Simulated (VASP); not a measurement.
# InAs in VASP: single point with PBE+D3(BJ)

Aim: the single point of InAs with PBE+D3(BJ).

All numbers are computed with VASP 6.6.1; they aren't measurements. Logs are shortened: lines on timing, memory, paths and dates and some standing lists are left out, and cuts for length are marked.

## (1) The cell of the first run

The cell holds a slab with vacuum, 4 atoms: a = 4.335 Å, b = 4.335 Å, c = 18.839 Å, α = 90.00°, β = 90.00°, γ = 120.00°.

## (2) Single point, PBE+D3(BJ), non-collinear spin, zero start, spin-orbit coupling

Input file INCAR:

```
PREC = Accurate
ENCUT = 400
EDIFF = 1E-6
ISMEAR = 1
SIGMA = 0.05
LREAL = F
LASPH = T
NELM = 200
ALGO = Normal
ISIF = 2
LWAVE = F
LCHARG = F
LNONCOLLINEAR = T
MAGMOM = 0 0 0 0 0 0 0 0 0 0 0 0
LORBIT = 11
LSORBIT = T
GGA_COMPAT = F
LORBMOM = T
LDIPOL = T
IDIPOL = 3
DIPOL = 0.5 0.5 0.352
GGA = PE
IVDW = 12
NBANDS = 50
NELMDL = -8
```

Input file KPOINTS:

```
regular mesh
0
Gamma
  6 6 1
```

Input file POSCAR:

```
InAs
1.0
    4.3353545871      0.0000000000      0.0000000000
   -2.1676772936      3.7545272069      0.0000000000
    0.0000000000      0.0000000000     18.8390631830
In As
2 2
Direct
    0.3333333333      0.6666666666      0.2787537501
    1.1111111111      0.5555555555      0.4656094190
    0.6666666667      0.3333333333      0.2388653807
    0.7777777778      0.8888888889      0.4240435937
```

Potentials or basis: VASP PAW PBE potentials, release 64 (In_d, As).

Started as:

```bash
cat potpaw_PBE.64/In_d/POTCAR potpaw_PBE.64/As/POTCAR > POTCAR
mpirun -np 1 vasp_ncl > vasp.out
```

OUTCAR:

```text
PREC = Accurate
   ENCUT = 400
   EDIFF = 1E-6
   ISMEAR = 1
   LREAL = F
   LASPH = T
   NELM = 200
   ISIF = 2
   LNONCOLLINEAR = T
   LORBIT = 11
   LSORBIT = T
   GGA = PE
   IVDW = 12
   NELMDL = -8
 IVDW          = 12

 ion  position               nearest neighbor table
   1  0.333  0.667  0.279-   3 2.61   3 2.61   3 2.61   4 3.21   2 3.62
   2  0.111  0.556  0.466-   4 2.62   4 2.62   4 2.62   1 3.62
   3  0.667  0.333  0.239-   1 2.61   1 2.61   1 2.61
   4  0.778  0.889  0.424-   2 2.62   2 2.62   2 2.62   1 3.21

  LATTYP: Found a hexagonal cell.
 ALAT       =     4.3353545871
 C/A-ratio  =     4.3454492140

  Lattice vectors:

 A1 = (   4.3353545871,   0.0000000000,   0.0000000000)
 A2 = (  -2.1676772936,   3.7545272069,   0.0000000000)
 A3 = (   0.0000000000,   0.0000000000,  18.8390631830)

Analysis of symmetry for initial positions (statically):
=====================================================================
 Subroutine PRICEL returns:
 Original cell was already a primitive cell.

 Routine SETGRP: Setting up the symmetry group for a
 hexagonal supercell.

 Subroutine GETGRP returns: Found  2 space group operations
 (whereof  2 operations were pure point group operations)
 out of a pool of 24 trial point group operations.

The static configuration has the point symmetry C_1h.

Analysis of symmetry for dynamics (positions and initial velocities):
=====================================================================
 Subroutine PRICEL returns:
 Original cell was already a primitive cell.

 Routine SETGRP: Setting up the symmetry group for a
 hexagonal supercell.

 Subroutine GETGRP returns: Found  2 space group operations
 (whereof  2 operations were pure point group operations)
 out of a pool of 24 trial point group operations.

The dynamic configuration has the point symmetry C_1h.

Analysis of structural, dynamic, and magnetic symmetry:
=====================================================================
 Subroutine PRICEL returns:
 Original cell was already a primitive cell.

 Routine SETGRP: Setting up the symmetry group for a
 hexagonal supercell.

 Subroutine GETGRP returns: Found  2 space group operations
 (whereof  2 operations were pure point group operations)
 out of a pool of 24 trial point group operations.

The overall configuration has the point symmetry C_1h.

 Subroutine INISYM returns: Found  2 space group operations
 (whereof  2 operations are pure point group operations),
 and found     1 'primitive' translations

----------------------------------------------------------------------------------------

                                     Primitive cell

  volume of cell :     306.6473

  direct lattice vectors                    reciprocal lattice vectors
     4.335354587  0.000000000  0.000000000     0.230661640  0.133172560  0.000000000
    -2.167677294  3.754527207  0.000000000     0.000000000  0.266345120  0.000000000
     0.000000000  0.000000000 18.839063183     0.000000000  0.000000000  0.053081196

  length of vectors
     4.335354587  4.335354587 18.839063183     0.266345120  0.266345120  0.053081196

  position of ions in fractional coordinates (direct lattice)
     0.333333333  0.666666667  0.278753750
     0.111111111  0.555555555  0.465609419
     0.666666667  0.333333333  0.238865381
     0.777777778  0.888888889  0.424043594

  ion indices of the primitive-cell ions
   primitive index   ion index
                 1           1
                 2           2
                 3           3
                 4           4

----------------------------------------------------------------------------------------

[... 112 lines left out ...]
  ext. energy  EPLUGINS =         0.00000000
  ---------------------------------------------------
  free energy    TOTEN  =       -13.97508613 eV

  energy without entropy =      -13.97516666  energy(sigma->0) =      -13.97511297

 E-fermi :  -1.2243     XC(G=0):  -4.0337

 val. band max:       -1.2663753589   @ k =   0.0000   0.0000   0.0000
 cond. band min:      -0.9118920212   @ k =   0.3333   0.3333   0.0000
 fundamental gap:      0.3544833376
 Fermi energy:        -1.2242812518

 k-point     1 :       0.0000    0.0000    0.0000
  band No.  band energies     occupation
      1     -16.5206      1.00000
      2     -16.5206      1.00000
      3     -16.4479      1.00000
      4     -16.4479      1.00000
      5     -15.9154      1.00000
      6     -15.9154      1.00000
[... 1060 lines left out ...]
     47       4.3371      0.00000
     48       4.4535      0.00000
 [bands above 48 left out]

------------------------ aborting loop because EDIFF is reached ----------------------------------------

 vacuum level on the upper side and lower side of the slab       (xc-potential included)        -0.783         0.661

 Edisp (eV)   -0.85087

 E8    (eV) :    -0.4115

  FORCE on cell =-STRESS in cart. coord.  units (eV):
  Direction    XX          YY          ZZ          XY          YZ          ZX
  --------------------------------------------------------------------------------------
  -------------------------------------------------------------------------------------
  Total      -0.48375    -0.06570    -0.03362    -0.36204    -0.16293    -0.28220
  in kB      -2.52750    -0.34329    -0.17568    -1.89158    -0.85126    -1.47443
  external pressure =       -1.02 kB  Pullay stress =        0.00 kB

 VOLUME and BASIS-vectors are now :
 -----------------------------------------------------------------------------
  energy-cutoff  :      400.00
  volume of cell :      306.65
      direct lattice vectors                 reciprocal lattice vectors
     4.335354587  0.000000000  0.000000000     0.230661640  0.133172560  0.000000000
    -2.167677294  3.754527207  0.000000000     0.000000000  0.266345120  0.000000000
     0.000000000  0.000000000 18.839063183     0.000000000  0.000000000  0.053081196

 POSITION                                       TOTAL-FORCE (eV/Angst)
 -----------------------------------------------------------------------------------
     -0.00000      2.50302      5.25146         0.168120      0.097064      0.008807
     -0.72256      2.08585      8.77165        -0.122782     -0.070888      0.003499
      2.16768      1.25151      4.50000        -0.078603     -0.045381     -0.009480
      1.44512      3.33736      7.98858         0.033265      0.019205     -0.002826
 -----------------------------------------------------------------------------------
    total drift:                               -0.000095     -0.000052     -0.001948

  FREE ENERGIE OF THE ION-ELECTRON SYSTEM (eV)
  ---------------------------------------------------
  free  energy   TOTEN  =       -14.8259588060 eV

  energy  without entropy=      -14.8260393325  energy(sigma->0) =      -14.82598565

 vacuum level on the upper side and lower side of the slab         2.444         4.058

 orbital moment (x)

 # of ion     p       d       tot
 ----------------------------------------
  1         0.000  -0.000  -0.000
  2        -0.000   0.000   0.000
  3         0.000   0.000   0.000
  4         0.000   0.000   0.000
 ----------------------------------------
            0.000  -0.000   0.000

 orbital moment (y)

 # of ion     p       d       tot
 ----------------------------------------
  1        -0.000   0.000   0.000
  2         0.000  -0.000  -0.000
  3        -0.000  -0.000  -0.000
  4        -0.000  -0.000  -0.000
 ----------------------------------------
           -0.000   0.000  -0.000

 orbital moment (z)

 # of ion     p       d       tot
 ----------------------------------------
  1         0.000   0.000   0.000
  2         0.000   0.000   0.000
  3         0.000   0.000   0.000
  4         0.000  -0.000   0.000
 ----------------------------------------
            0.000   0.000   0.000

 Spin-Orbit-Coupling matrix elements

 Ion:    1  E_soc:     -0.0726362
 l=   1
     0.0000000    -0.0056384    -0.0060778
    -0.0056384     0.0000000    -0.0055049
    -0.0060778    -0.0055049     0.0000000
 l=   2
     0.0000000    -0.0012759     0.0000000    -0.0012707    -0.0051642
    -0.0012759     0.0000000    -0.0037868    -0.0012629    -0.0012692
     0.0000000    -0.0037868     0.0000000    -0.0037927     0.0000000
    -0.0012707    -0.0012629    -0.0037927     0.0000000    -0.0012746
    -0.0051642    -0.0012692     0.0000000    -0.0012746     0.0000000
 l=   3
     0.0000000     0.0000000     0.0000000     0.0000000     0.0000000     0.0000000     0.0000000
     0.0000000     0.0000000     0.0000000     0.0000000     0.0000000     0.0000000     0.0000000
     0.0000000     0.0000000     0.0000000     0.0000000     0.0000000     0.0000000     0.0000000
     0.0000000     0.0000000     0.0000000     0.0000000     0.0000000     0.0000000     0.0000000
[... 49 lines left out ...]
 l=   2
     0.0000000    -0.0000008     0.0000000    -0.0000004    -0.0000004
    -0.0000008     0.0000000    -0.0000005     0.0000010    -0.0000004
     0.0000000    -0.0000005     0.0000000     0.0000002     0.0000000
    -0.0000004     0.0000010     0.0000002     0.0000000    -0.0000006
    -0.0000004    -0.0000004     0.0000000    -0.0000006     0.0000000
 l=   3
     0.0000000     0.0000000     0.0000000     0.0000000     0.0000000     0.0000000     0.0000000
     0.0000000     0.0000000     0.0000000     0.0000000     0.0000000     0.0000000     0.0000000
     0.0000000     0.0000000     0.0000000     0.0000000     0.0000000     0.0000000     0.0000000
     0.0000000     0.0000000     0.0000000     0.0000000     0.0000000     0.0000000     0.0000000
     0.0000000     0.0000000     0.0000000     0.0000000     0.0000000     0.0000000     0.0000000
     0.0000000     0.0000000     0.0000000     0.0000000     0.0000000     0.0000000     0.0000000
     0.0000000     0.0000000     0.0000000     0.0000000     0.0000000     0.0000000     0.0000000

 total charge

# of ion       s       p       d       tot
------------------------------------------
    1        0.887   0.642   9.874  11.402
    2        0.915   0.617   9.868  11.401
    3        1.252   1.475   0.018   2.745
    4        1.262   1.460   0.021   2.743
--------------------------------------------------
tot          4.316   4.195  19.780  28.291

 magnetization (x)

# of ion       s       p       d       tot
------------------------------------------
    1        0.000   0.000   0.000   0.000
    2        0.000   0.000  -0.000   0.000
    3        0.000  -0.000   0.000   0.000
    4       -0.000  -0.000   0.000  -0.000
--------------------------------------------------
tot          0.000  -0.000   0.000   0.000

 magnetization (y)

# of ion       s       p       d       tot
------------------------------------------
    1       -0.000  -0.000  -0.000  -0.000
    2       -0.000  -0.000   0.000  -0.000
    3       -0.000   0.000  -0.000  -0.000
    4        0.000   0.000  -0.000   0.000
--------------------------------------------------
tot         -0.000   0.000  -0.000  -0.000

 magnetization (z)

# of ion       s       p       d       tot
------------------------------------------
    1        0.000   0.000   0.000   0.000
    2        0.000   0.000   0.000   0.000
    3        0.000   0.000   0.000   0.000
    4        0.000   0.000   0.000   0.000
--------------------------------------------------
tot          0.000   0.000   0.000   0.000
```

Wall time 16 min (1 thread of Intel Xeon 8259CL, shared host); peak memory 0.9 GiB.

Results:

```yaml
Free_energy: -14.8260 eV
Largest_force: 0.194 eV/Å
Net_moment: 0.00 μB per cell
Valence_electrons_inside_the_program's_atomic_spheres: In 11.40; As 2.75, 2.74
Dispersion_energy_per_atom: -0.213 eV
```

Forces in eV/Å, atoms in the order of the input:
```
In   0.168  0.097  0.009
In  -0.123 -0.071  0.003
As  -0.079 -0.045 -0.009
As   0.033  0.019 -0.003
```

Moments on the atoms (μB; x, y, z):
```
In  0.00 0.00 0.00
In  0.00 0.00 0.00
As  0.00 0.00 0.00
As  0.00 0.00 0.00
```
